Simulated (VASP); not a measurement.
Input of a VASP 6.6.1 run:

File POSCAR:

```
ZnH3CNO3
1.0
    9.4447420000      0.0000000000      0.0000000000
    0.0000000000      8.3112790000      0.0000000000
    0.0000000000      0.0000000000      5.2391130000
Zn H C N O
4 12 4 4 12
Direct
    0.6189030000      0.3168590000      0.2543920000
    0.3810970000      0.6831410000      0.7543920000
    0.8810970000      0.8168590000      0.7543920000
    0.1189030000      0.1831410000      0.2543920000
    0.8499640000      0.6033860000      0.1247990000
    0.1500360000      0.3966140000      0.6247990000
    0.6500360000      0.1033860000      0.6247990000
    0.3499640000      0.8966140000      0.1247990000
    0.0078690000      0.5817730000      0.9932520000
    0.9921310000      0.4182270000      0.4932520000
    0.4921310000      0.0817730000      0.4932520000
    0.5078690000      0.9182270000      0.9932520000
    0.9741750000      0.7349250000      0.1890340000
    0.0258250000      0.2650750000      0.6890340000
    0.5258250000      0.2349250000      0.6890340000
    0.4741750000      0.7650750000      0.1890340000
    0.8496250000      0.1251850000      0.9857650000
    0.1503750000      0.8748150000      0.4857650000
    0.6503750000      0.6251850000      0.4857650000
    0.3496250000      0.3748150000      0.9857650000
    0.9330180000      0.6662630000      0.0432100000
    0.0669820000      0.3337370000      0.5432100000
    0.5669820000      0.1662630000      0.5432100000
    0.4330180000      0.8337370000      0.0432100000
    0.4877280000      0.3927840000      0.9902560000
    0.5122720000      0.6072160000      0.4902560000
    0.0122720000      0.8927840000      0.4902560000
    0.9877280000      0.1072160000      0.9902560000
    0.7937020000      0.2554800000      0.0696390000
    0.2062980000      0.7445200000      0.5696390000
    0.7062980000      0.7554800000      0.5696390000
    0.2937020000      0.2445200000      0.0696390000
    0.7258610000      0.5115850000      0.3832530000
    0.2741390000      0.4884150000      0.8832530000
    0.7741390000      0.0115850000      0.8832530000
    0.2258610000      0.9884150000      0.3832530000
```

Contents of INCAR.step1:

```
PREC = Accurate ; ENCUT = 520
ISMEAR = -1 ; SIGMA = 0.02
LREAL = Auto ; LASPH = T
NELM = 100 ; NBANDS = 108
GGA = PE ; ALGO = Normal
EDIFF = 1E-4 ; LWAVE = T
LCHARG = F
```

Contents of INCAR.step2:

```
PREC = Accurate ; ENCUT = 520
EDIFF = 1E-8 ; ISMEAR = -1
SIGMA = 0.02 ; LREAL = Auto
LASPH = T ; NELM = 100
ALGO = Normal ; ISIF = 2
LWAVE = F ; LCHARG = F
METAGGA = R2SCAN ; LMIXTAU = T
LEFG = T ; NBANDS = 108
ISTART = 1
```

KPOINTS

```
Automatic mesh
0
Gamma
  3 3 5
```

Potentials or basis: VASP PAW PBE potentials, release 64 (Zn, H, C, N, O).

Launch:

```console
$ cat potpaw_PBE.64/Zn/POTCAR potpaw_PBE.64/H/POTCAR potpaw_PBE.64/C/POTCAR potpaw_PBE.64/N/POTCAR potpaw_PBE.64/O/POTCAR > POTCAR
$ cp INCAR.step1 INCAR
$ mpirun -np 1 vasp_std > vasp.out
$ cp INCAR.step2 INCAR
$ mpirun -np 1 vasp_std > vasp.out
```

Problem. What does it give for the band gap on the k mesh?

Solution. 4.01 eV.

Problem. What does it give for the pressure?

Solution. -3.7 GPa.

Problem. Predict the largest force.

Solution. 0.481 eV/Å.

Electric field gradients, principal values (V/Å²):
| atom | least | middle | greatest (by size) |
| --- | --- | --- | --- |
| 1 Zn | -1.488 | -36.863 | 38.350 |
| 2 Zn | -1.488 | -36.863 | 38.350 |
| 3 Zn | -1.488 | -36.863 | 38.350 |
| 4 Zn | -1.488 | -36.863 | 38.350 |
| 5 H | -13.427 | -15.625 | 29.052 |
| 6 H | -13.427 | -15.625 | 29.052 |
| 7 H | -13.427 | -15.625 | 29.052 |
| 8 H | -13.427 | -15.625 | 29.052 |
| 9 H | -15.527 | -17.388 | 32.915 |
| 10 H | -15.527 | -17.388 | 32.915 |
| 11 H | -15.527 | -17.388 | 32.915 |
| 12 H | -15.527 | -17.388 | 32.915 |
| 13 H | -14.559 | -16.675 | 31.234 |
| 14 H | -14.559 | -16.675 | 31.234 |
| 15 H | -14.559 | -16.675 | 31.234 |
| 16 H | -14.559 | -16.675 | 31.234 |
| 17 C | -16.434 | -21.572 | 38.006 |
| 18 C | -16.434 | -21.572 | 38.006 |
| 19 C | -16.434 | -21.572 | 38.006 |
| 20 C | -16.434 | -21.572 | 38.006 |
| 21 N | 13.468 | 26.977 | -40.445 |
| 22 N | 13.468 | 26.977 | -40.445 |
| 23 N | 13.468 | 26.977 | -40.445 |
| 24 N | 13.468 | 26.977 | -40.445 |
| 25 O | -19.683 | -110.853 | 130.536 |
| 26 O | -19.683 | -110.853 | 130.536 |
| 27 O | -19.683 | -110.853 | 130.536 |
| 28 O | -19.683 | -110.853 | 130.536 |
| 29 O | -4.936 | -121.943 | 126.879 |
| 30 O | -4.936 | -121.943 | 126.879 |
| 31 O | -4.936 | -121.943 | 126.879 |
| 32 O | -4.936 | -121.943 | 126.879 |
| 33 O | -23.814 | -94.341 | 118.155 |
| 34 O | -23.814 | -94.341 | 118.155 |
| 35 O | -23.814 | -94.341 | 118.155 |
| 36 O | -23.814 | -94.341 | 118.155 |

Caveat: the cell stands under tension; without QUAD_EFG the Cq values of the log hold for a quadrupole moment of 1 mb, not for the nuclei; the PAW data sets were made with another functional, which shifts forces and pressure a little. A k mesh can miss the band edges.

Run time: the VASP run behind this (36 atoms in its input) took 25 min of wall time on one MPI rank of Intel Xeon 6975P-C (Granite Rapids). The host was shared with other jobs.
